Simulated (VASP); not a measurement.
# BP (R3m) in VASP: notebook

The runs below take BP through single point, with PBE.

All numbers are computed with VASP 6.6.1; they aren't measurements. Logs are shortened: lines on timing, memory, paths and dates and some standing lists are left out, and cuts for length are marked.

## 1. The cell of the first run

It takes space group R3m (No. 160, trigonal). Conventional cell: a = 3.144 Å, b = 3.144 Å, c = 7.887 Å, α = 90.00°, β = 90.00°, γ = 120.00°. Within 2.6 Å of B (site symmetry 3m) lie 4 P at 1.93 to 1.96 Å. P (site symmetry 3m) has 4 B at 1.93 to 1.96 Å within 2.6 Å.

## 2. Single point, PBE (epitaxial 111 strain -2.0%)

The input, INCAR:

```
ALGO = Normal ; EDIFF = 1E-6
ENCUT = 520 ; GGA = PE
ISIF = 2 ; ISMEAR = -1
LASPH = T ; LCHARG = T
LELF = T ; LREAL = F
LVHAR = T ; LWAVE = F
NBANDS = 11 ; NELM = 100
PREC = Accurate ; SIGMA = 0.02
```

The input, KPOINTS:

```
k-points
0
Gamma
  10 10 10
```

The input, POSCAR:

```
BP
1.0
    0.0359308452      2.2588802008      2.2588802008
    2.2588802008      0.0359308452      2.2588802008
    2.2588802008      2.2588802008      0.0359308452
B P
1 1
Direct
    0.0006742331      0.0006742331      0.0006742331
    0.2493257669      0.2493257669      0.2493257669
```

Potentials or basis: VASP PAW PBE potentials, release 64 (B, P).

The run is started by

```bash
$ cat potpaw_PBE.64/B/POTCAR potpaw_PBE.64/P/POTCAR > POTCAR
$ mpirun -np 1 vasp_std > vasp.out
```

OUTCAR:

```text
EDIFF = 1E-6
   ENCUT = 520
   GGA = PE
   ISIF = 2
   ISMEAR = -1
   LASPH = T
   LREAL = F
   NELM = 100
   PREC = Accurate

 ion  position               nearest neighbor table
   1  0.001  0.001  0.001-   2 1.93   2 1.93   2 1.93   2 1.96
   2  0.249  0.249  0.249-   1 1.93   1 1.93   1 1.93   1 1.96

  LATTYP: Found a trigonal (rhomboedric) cell.
 ALAT       =     3.1947410770
 COS(alpha) =     0.5158412274

  Lattice vectors:

 A1 = (   0.0359308452,   2.2588802008,   2.2588802008)
 A2 = (   2.2588802008,   0.0359308452,   2.2588802008)
 A3 = (   2.2588802008,   2.2588802008,   0.0359308452)

Analysis of symmetry for initial positions (statically):
=====================================================================
 Subroutine PRICEL returns:
 Original cell was already a primitive cell.

 Routine SETGRP: Setting up the symmetry group for a
 trigonal (rhombohedral) supercell.

 Subroutine GETGRP returns: Found  6 space group operations
 (whereof  6 operations were pure point group operations)
 out of a pool of 12 trial point group operations.

The static configuration has the point symmetry C_3v.

Analysis of symmetry for dynamics (positions and initial velocities):
=====================================================================
 Subroutine PRICEL returns:
 Original cell was already a primitive cell.

 Routine SETGRP: Setting up the symmetry group for a
 trigonal (rhombohedral) supercell.

 Subroutine GETGRP returns: Found  6 space group operations
 (whereof  6 operations were pure point group operations)
 out of a pool of 12 trial point group operations.

The dynamic configuration has the point symmetry C_3v.

 Subroutine INISYM returns: Found  6 space group operations
 (whereof  6 operations are pure point group operations),
 and found     1 'primitive' translations

----------------------------------------------------------------------------------------

                                     Primitive cell

  volume of cell :      22.5021

  direct lattice vectors                    reciprocal lattice vectors
     0.035930845  2.258880201  2.258880201    -0.226701181  0.223151623  0.223151623
     2.258880201  0.035930845  2.258880201     0.223151623 -0.226701181  0.223151623
     2.258880201  2.258880201  0.035930845     0.223151623  0.223151623 -0.226701181

  length of vectors
     3.194741077  3.194741077  3.194741077     0.388570095  0.388570095  0.388570095

  position of ions in fractional coordinates (direct lattice)
     0.000674233  0.000674233  0.000674233
     0.249325767  0.249325767  0.249325767

  ion indices of the primitive-cell ions
   primitive index   ion index
                 1           1
                 2           2

----------------------------------------------------------------------------------------

 KPOINTS: k-points

Automatic generation of k-mesh.
 Grid dimensions read from file:
 generate k-points for:   10   10   10

 Generating k-lattice:

  Cartesian coordinates                     Fractional coordinates (reciprocal lattice)
    -0.022670118  0.022315162  0.022315162     0.100000000 -0.000000000 -0.000000000
     0.022315162 -0.022670118  0.022315162    -0.000000000  0.100000000 -0.000000000
     0.022315162  0.022315162 -0.022670118    -0.000000000 -0.000000000  0.100000000

  Length of vectors
     0.038857010  0.038857010  0.038857010

  Shift w.r.t. Gamma in fractional coordinates (k-lattice)
     0.000000000  0.000000000  0.000000000

 Subroutine IBZKPT returns following result:
 ===========================================

 Found    116 irreducible k-points:

 Following reciprocal coordinates:
            Coordinates               Weight
  0.000000  0.000000  0.000000      1.000000
  0.100000  0.000000 -0.000000      6.000000
  0.200000  0.000000 -0.000000      6.000000
  0.300000 -0.000000 -0.000000      6.000000
  0.400000  0.000000 -0.000000      6.000000
  0.500000  0.000000  0.000000      3.000000
[... 16 lines left out ...]
  0.300000  0.300000 -0.000000      6.000000
  0.400000  0.300000 -0.000000     12.000000
 [... further k-points ...]
   k-points           NKPTS =    116   k-points in BZ     NKDIM =    116   number of bands    NBANDS=     11
   number of dos      NEDOS =    301   number of ions     NIONS =      2
   total plane-waves  NPLWV =  13824
   dimension x,y,z NGX =    24 NGY =   24 NGZ =   24
   dimension x,y,z NGXF=    48 NGYF=   48 NGZF=   48
   ions per type =               1   1
   NGX,Y,Z   is equivalent  to a cutoff of  12.49, 12.49, 12.49 a.u.
   NGXF,Y,Z  is equivalent  to a cutoff of  24.98, 24.98, 24.98 a.u.
 SYSTEM =  unknown system
   PREC   = accura    normal or accurate (medium, high low for compatibility)
   ISTART =      0    job   : 0-new  1-cont  2-samecut
   ICHARG =      2    charge: 1-file 2-atom 10-const
   ISPIN  =      1    spin polarized calculation?
   LNONCOLLINEAR =      F non collinear calculations
   LSORBIT =      F    spin-orbit coupling
   LASPH  =      T    aspherical Exc in radial PAW
   ENCUT  =  520.0 eV  38.22 Ry    6.18 a.u.   5.94  5.94  5.94*2*pi/ulx,y,z
   NELM   =    100;   NELMIN=  2; NELMDL= -5     # of ELM steps
   EDIFF  = 0.1E-05   stopping-criterion for ELM
   LREAL  =      F    real-space projection
   EDIFFG = 0.1E-04   stopping-criterion for IOM
   NSW    =      0    number of steps for IOM
   IBRION =     -1    ionic relax: 0-MD 1-quasi-New 2-CG
   NFREE  =      0    steps in history (QN), initial steepest desc. (CG)
   ISIF   =      2    stress and relaxation
   ISYM   =      2    0-nonsym 1-usesym 2-fastsym
   POTIM  = 0.5000    time-step for ionic-motion
   TEBEG  =    0.0;   TEEND  =   0.0 temperature during run
   PSTRESS=    0.0 pullay stress
   NELECT =       8.0000    total number of electrons
   NUPDOWN=      -1.0000    fix difference up-down
   EMIN   =  10.00;   EMAX   =-10.00  energy-range for DOS
   EFERMI =   0.00;   METHOD = LEGACY
   ISMEAR =    -1;   SIGMA  =   0.02  broadening in eV -4-tet -1-fermi 0-gaus
   EFERMI_NEDOS =   21; number of points for ismear=-14 and -15
   IALGO  =     38    algorithm
   IMIX   =      4    mixing-type and parameters
     AMIX     =   0.40;   BMIX     =  1.00
     AMIX_MAG =   1.60;   BMIX_MAG =  1.00
  volume/ion in A,a.u.               =      11.25        75.93
  Fermi-wavevector in a.u.,A,eV,Ry     =   1.159749  2.191607 18.300070  1.345017
  Thomas-Fermi vector in A             =   2.296338
   LORBIT       =      0    0 simple, 1 ext, 2 COOP (PROOUT), +10 PAW based schemes
   GGA     = PE    functional components
   LHFCALC =     F    Hartree Fock is set to
   AEXX    =    0.0000 exact exchange contribution
   IVDW    =     0    specifies the selected vdW correction
   LEPSILON=     F    determine dielectric tensor
   LRPA    =     F    only Hartree local field effects (RPA)
 non-spin polarized calculation
  energy-cutoff  :      520.00
  volume of cell :       22.50
 maximum number of plane-waves:       617
   NGX = 11   NGY = 11   NGZ = 11

 number of electron       8.0000000 magnetization

 Free energy of the ion-electron system (eV)
  ---------------------------------------------------
  ext. energy  EPLUGINS =         0.00000000
  ---------------------------------------------------
  free energy    TOTEN  =       -12.89708361 eV

  energy without entropy =      -12.89708361  energy(sigma->0) =      -12.89708361

 E-fermi :   8.3688     XC(G=0): -11.0699

 val. band max:        7.9604354502   @ k =   0.0000   0.0000   0.0000
 cond. band min:       9.0487451235   @ k =   0.4000   0.4000  -0.0000
 fundamental gap:      1.0883096733
 Fermi energy:         8.3688455981

 k-point     1 :       0.0000    0.0000    0.0000
  band No.  band energies     occupation
      1      -7.9175      2.00000
      2       7.7273      2.00000
      3       7.9604      2.00000
      4       7.9604      2.00000
      5      11.0428      0.00000
      6      11.4811      0.00000
      7      11.4811      0.00000
      8      15.8682      0.00000
      9      19.6694      0.00000
     10      20.1254      0.00000
     11      20.1254      0.00000

 k-point     2 :       0.1000    0.0000   -0.0000
  band No.  band energies     occupation
      1      -7.7292      2.00000
      2       6.6278      2.00000
      3       7.4463      2.00000
      4       7.6414      2.00000
      5      11.4817      0.00000
      6      11.8806      0.00000
      7      11.9097      0.00000
      8      16.3634      0.00000
      9      19.3383      0.00000
     10      19.4448      0.00000
     11      20.2844      0.00000

 k-point     3 :       0.2000    0.0000   -0.0000
  band No.  band energies     occupation
      1      -7.1709      2.00000
      2       4.2336      2.00000
      3       6.8749      2.00000
      4       7.0394      2.00000
      5      11.9718      0.00000
      6      12.3518      0.00000
      7      12.6351      0.00000
      8      17.3910      0.00000
      9      18.6439      0.00000
     10      18.8961      0.00000
     11      21.1296      0.00000

 k-point     4 :       0.3000   -0.0000   -0.0000
  band No.  band energies     occupation
      1      -6.2704      2.00000
      2       1.7917      2.00000
      3       6.3868      2.00000
      4       6.5138      2.00000
      5      11.9110      0.00000
      6      12.6685      0.00000
      7      12.9074      0.00000
      8      18.0700      0.00000
      9      19.1961      0.00000
     10      19.6154      0.00000
     11      21.4648      0.00000
[... 239 lines left out ...]
 k-point    22 :      -0.2000    0.2000    0.0000
  band No.  band energies     occupation
      1      -5.9539      2.00000
      2       2.5518      2.00000
      3       3.6113      2.00000
      4       6.5411      2.00000
      5      12.3506      0.00000
      6      13.1875      0.00000
      7      14.3419      0.00000
      8      16.3792      0.00000
      9      17.2741      0.00000
     10      21.9853      0.00000
     11      24.4304      0.00000

 k-point    23 :       0.3000    0.3000   -0.0000
  band No.  band energies     occupation
      1      -5.7334      2.00000
      2       3.0146      2.00000
      3       4.4230      2.00000
      4       4.6851      2.00000
      5       9.3747      0.00000
      6      11.7854      0.00000
      7      16.9509      0.00000
      8      16.9968      0.00000
      9      21.4535      0.00000
     10      22.4443      0.00000
     11      24.9135      0.00000

 k-point    24 :       0.4000    0.3000   -0.0000
  band No.  band energies     occupation
      1      -4.8738      2.00000
      2       1.6710      2.00000
      3       3.7734      2.00000
      4       4.1214      2.00000
      5       9.5956      0.00000
      6      11.6011      0.00000
      7      17.4982      0.00000
      8      17.7207      0.00000
      9      22.2909      0.00000
     10      23.3853      0.00000
     11      25.4438      0.00000

 [... further k-points ...]
[... 5 lines left out ...]
  --------------------------------------------------------------------------------------
  -------------------------------------------------------------------------------------
  Total        1.0710932      1.0710932      1.0710932     -0.4546301     -0.4546301     -0.4546301
  in kB       76.2632168     76.2632168     76.2632168    -32.3702488    -32.3702488    -32.3702488
  external PRESSURE =      76.2632168 kB  Pullay stress =       0.0000000 kB

 VOLUME and BASIS-vectors are now :
 -----------------------------------------------------------------------------
  energy-cutoff  :      520.00
  volume of cell :       22.50
      direct lattice vectors                 reciprocal lattice vectors
     0.035930845  2.258880201  2.258880201    -0.226701181  0.223151623  0.223151623
     2.258880201  0.035930845  2.258880201     0.223151623 -0.226701181  0.223151623
     2.258880201  2.258880201  0.035930845     0.223151623  0.223151623 -0.226701181

 POSITION                                       TOTAL-FORCE (eV/Angst)
 -----------------------------------------------------------------------------------
      0.00307      0.00307      0.00307         0.010658      0.010658      0.010658
      1.13535      1.13535      1.13535        -0.010658     -0.010658     -0.010658
 -----------------------------------------------------------------------------------
    total drift:                               -0.000020     -0.000020     -0.000019

  FREE ENERGIE OF THE ION-ELECTRON SYSTEM (eV)
  ---------------------------------------------------
  free  energy   TOTEN  =       -12.8970836109 eV

  energy  without entropy=      -12.8970836109  energy(sigma->0) =      -12.89708361
```

Run time: 28 s. Hardware: 1 thread of Intel Xeon 8259CL, shared host; peak memory 0.15 GiB.

Results:

| Quantity | Value |
| --- | --- |
| Free energy | -12.8971 eV |
| Pressure | 7.6 GPa |
| Largest force | 0.018 eV/Å |
| Band gap on the k mesh | 1.09 eV, indirect (least direct gap 3.08 eV) |

Forces on the atoms (eV/Å):
```
B    0.011  0.011  0.011
P   -0.011 -0.011 -0.011
```

Caveat: the cell differs from its parent crystal (epitaxial 111 strain -2.0%). A k mesh can miss the band edges.

(Part 1 of 2 ends here.)
